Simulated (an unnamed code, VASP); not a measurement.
Two plane-wave programs on H2C19

```
C H
1.0
     7.39800    0.00000    0.00000
    -3.69900    6.40686    0.00000
     0.00000    0.00000   13.00000
C H
19 2
Direct
  0.99951 0.01063 0.05413
  0.21382 0.13563 0.09509
  0.00761 0.36070 0.06128
  0.22797 0.47072 0.05934
  0.00310 0.68519 0.05319
  0.22163 0.79655 0.06837
  0.33232 0.01682 0.11085
  0.56271 0.13413 0.08393
  0.33738 0.36064 0.07018
  0.55543 0.46298 0.06668
  0.33697 0.69328 0.06444
  0.56043 0.80209 0.07229
  0.66975 0.02171 0.08317
  0.90201 0.13669 0.08570
  0.66833 0.35097 0.06905
  0.89225 0.46186 0.05706
  0.66790 0.68598 0.06055
  0.88580 0.78807 0.04969
  0.02693 0.08831 0.16516
  0.33489 0.99286 0.19544
  0.96502 0.97265 0.22671
```

Alike in both runs: functional PBEsol; k mesh 2 × 2 × 1; occupations fermi-dirac, width 0.02 eV; no spin polarisation.

The unnamed code relaxed the structure, and its values are those at the end. VASP's run is a single point on that final structure, the one shown.

|  | VASP | unnamed code |
| --- | --- | --- |
| version | VASP 6.6.1 | unnamed code |
| potentials or method | VASP PAW PBE potentials, release 64 (C, H) | scalar-relativistic, plane waves, PAW |
| plane-wave cutoff (eV) | 520 | 420 |
| valence electrons in the cell | 78 | 78 |

|  | VASP | unnamed code | unnamed code less VASP |
| --- | --- | --- | --- |
| rms of the force components (eV/Å) | 0.024 | 0.006 | -0.0179 |

VASP's potentials were made for PBE, not for PBEsol.

The k mesh is coarse, so the values compare programs but aren't converged.

How long it took:

- unnamed code: 64 s of wall time on 1 thread of an Intel Xeon 6975P-C (Granite Rapids), started by `dft run input.yaml --threads 1 --pin off --max-ram 3072MiB --backend cpu --events-out ev --progress --plain --runs-dir out`.

Each time is that of a single run on a shared host, so it is rough. The unnamed code's time covers its whole relaxation, of 16 steps. The unnamed code was a development build. These times show the scale of the cost.
